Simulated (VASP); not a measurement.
Input of a VASP 6.6.1 run:

POSCAR

```
SnSe
1.0
    0.0000000000      2.9485541872      2.9485541872
    2.9485541872      0.0000000000      2.9485541872
    2.9485541872      2.9485541872      0.0000000000
Sn Se
1 1
Direct
    0.0000000000      0.0000000000      0.0000000000
    0.5000000000      0.5000000000      0.5000000000
```

INCAR.step1

```
SYSTEM = SnSe
ALGO = Normal ; EDIFF = 1E-5
ENCUT = 520 ; GGA = PE
ISIF = 2 ; ISMEAR = -1
LASPH = .True. ; LCHARG = .False.
LREAL = .False. ; LWAVE = .True.
NBANDS = 17 ; NELM = 80
PREC = Accurate ; SIGMA = 0.05
```

File INCAR.step2:

```
SYSTEM = SnSe
AEXX = 0.5 ; AGGAC = 1.0
AGGAX = 0.5 ; ALDAC = 0.0
ALDAX = 0.5 ; ALGO = Normal
EDIFF = 1E-7 ; ENCUT = 520
GGA = B5 ; ISIF = 2
ISMEAR = -1 ; ISTART = 1
LASPH = .True. ; LCHARG = .False.
LHFCALC = .True. ; LREAL = .False.
LWAVE = .False. ; NBANDS = 17
NELM = 80 ; PREC = Accurate
PRECFOCK = Normal ; SIGMA = 0.05
```

The input KPOINTS:

```
k-points
0
Gamma
  4 4 4
  0 0 0
```

Potentials or basis: VASP PAW PBE potentials, release 64 (Sn_d, Se).

Run with:

```console
$ cat potpaw_PBE.64/Sn_d/POTCAR potpaw_PBE.64/Se/POTCAR > POTCAR
$ cp INCAR.step1 INCAR
$ mpirun -np 1 vasp_std > vasp.out
$ cp INCAR.step2 INCAR
$ mpirun -np 1 vasp_std > vasp.out
```

Q: What does it give for the band gap on the k mesh?

A: 1.59 eV.

Q: Predict the pressure.

A: 4.6 GPa.

Caveat: the k points lie up to 0.46 Å⁻¹ apart; the PAW data sets were made with another functional, which shifts forces and pressure a little; spin-orbit coupling is left out, which moves the levels of the heavy elements. A k mesh can miss the band edges.

Timing: the BHLYP single point behind this (2 atoms in its input) needed 8.3 min of wall time on one MPI rank of Intel Xeon Platinum 8488C (Sapphire Rapids). The host was shared with other jobs.
